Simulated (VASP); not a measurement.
**Rh: single point with LDA**

The system is Rh.

```
Rh
1.0
     0.00000    1.87757    1.87757
     1.87757    0.00000    1.87757
     1.87757    1.87757    0.00000
Rh
1
Direct
  0.00000 0.00000 0.00000
```

```json
{"Program": "VASP 6.6.1", "Task": "single point", "Functional": "LDA", "Potentials or basis": "VASP PAW LDA potentials, release 64 (Rh_pv)", "Cutoff": "500 eV", "k mesh": "20 × 20 × 20", "Occupations": "fermi-dirac, width 0.1 eV", "Spin": "no spin polarisation"}
```

```json
{"Pressure": "1.0 GPa", "Band gap on the k mesh": "zero (an odd number of electrons rules out a gap without spin polarisation)"}
```

Levels at points of the mesh, in eV from the Fermi level:
```csv
k point,band 3,band 4,band 5,band 6,band 7,band 8,band 9,band 10,band 11,band 12
"(0.00, 0.00, 0.00)",-46.22,-8.31,-3.29,-3.29,-3.29,-1.04,-1.04,15.91,20.25,21.54
"(0.50, 0.00, 0.00)",-46.34,-6.49,-3.37,-3.37,0.63,0.63,0.66,8.99,15.45,20.25
"(0.50, 0.50, 0.00)",-46.53,-6.71,-6.33,0.61,1.07,1.07,3.26,12.74,13.43,13.43
```

Run time: 62 s on 1 thread of Intel(R) Xeon(R) Processor (Emerald Rapids) (shared host), peak memory 0.15 GiB.
